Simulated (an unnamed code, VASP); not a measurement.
# TiSi3W: VASP beside the unnamed code

```
Ti Si W
1.0
     4.20104    0.00000    0.00000
     0.00000    4.20104    0.00000
     0.00000    0.00000    4.20104
Ti Si W
1 3 1
Direct
  0.50000 0.50000 0.50000
  0.50000 0.00000 0.00000
  0.00000 0.50000 0.00000
  0.00000 0.00000 0.50000
  0.00000 0.00000 0.00000
```

Change from the starting cell: species swapped into the Gd3TlC type (Pm-3m, No. 221).

Alike in both runs: task relaxation of cell and atoms; functional PBE; k mesh 4 × 4 × 4; occupations gaussian, width 0.1 eV; no spin polarisation.

|  | VASP | unnamed code |
| --- | --- | --- |
| version | VASP 6.6.1 | unnamed code |
| potentials or method | VASP PAW PBE potentials, release 64 (Ti_sv, Si, W_sv), cutoff 600 eV | scalar-relativistic, plane waves, PAW |
| valence electrons in the cell | 38 | 38 |

VASP gave:

* gap on the k mesh at the Fermi level, each at its own relaxed structure (eV): none
* relaxed volume (Å³/atom): 20.47
* relaxed cell length with the largest relative difference (Å): 4.678

Which values does the unnamed code return?

gap on the k mesh at the Fermi level, each at its own relaxed structure (eV): none; relaxed volume (Å³/atom): 20.52; relaxed cell length with the largest relative difference (Å): 4.681.

A gap of «none» marks a metal or a gap that the smearing closes.

The k mesh is coarse, so the values compare programs but aren't converged. Neither program's run includes spin-orbit coupling. Noted on VASP's run: the volume moved by over 15 %.

How long it took:

|  | VASP | unnamed code |
| --- | --- | --- |
| wall time | not given | 15 s |
| run on | 1 core | 1 thread |
| processor | Intel Xeon 8259CL | Arm Neoverse V1 |
| launch command | `mpirun -np 1 vasp_std > vasp.out` | `dft run input.yaml --threads 1 --pin off --max-ram 2560MiB --backend cpu --events-out ev --progress --plain --runs-dir out` |

Each run was timed once on a host shared with other jobs, which can slow it. The unnamed code's time covers its whole relaxation, of 8 steps. The unnamed code was a development build.
